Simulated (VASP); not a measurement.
A run of VASP 6.6.1 is set up as follows.

File INCAR:

```
PREC = Accurate ; ENCUT = 500
EDIFF = 1E-6 ; ISMEAR = -1
SIGMA = 0.01 ; LREAL = False
LASPH = True ; NELM = 120
ALGO = Normal ; ISIF = 2
LWAVE = False ; LCHARG = False
GGA = PS ; NBANDS = 16
GGA_COMPAT = False
```

Contents of KPOINTS:

```
Automatic mesh
0
Gamma
  8 8 8
```

The input POSCAR:

```
ZnS
1.0
    0.0000000000      2.6776035000      2.7046500000
    2.6776035000      0.0000000000      2.7046500000
    2.6776035000      2.6776035000      0.0000000000
Zn S
1 1
Direct
    0.0000000000      0.0000000000      0.0000000000
    0.7500000000      0.7500000000      0.7500000000
```

Potentials or basis: VASP PAW PBE potentials, release 64 (Zn, S).

Run with:

```sh
$ cat potpaw_PBE.64/Zn/POTCAR potpaw_PBE.64/S/POTCAR > POTCAR
$ mpirun -np 1 vasp_std > vasp.out
```

Q: Predict the band gap on the k mesh.

A: 2.04 eV.

Q: What does it give for the pressure?

A: -0.5 GPa.

Stress tensor (GPa, compression positive):
```
-0.39  0.00  0.00
 0.00 -0.39  0.00
 0.00  0.00 -0.83
```

Caveat: the cell differs from its parent crystal (equal xx and yy strain of -1 %); the PAW data sets were made with another functional, which shifts forces and pressure a little.

Run time: the PBEsol single point behind this (2 atoms in its input) took 62 s (wall time) on one MPI rank of Intel Xeon 8259CL. The host was shared with other jobs, which can slow a run.
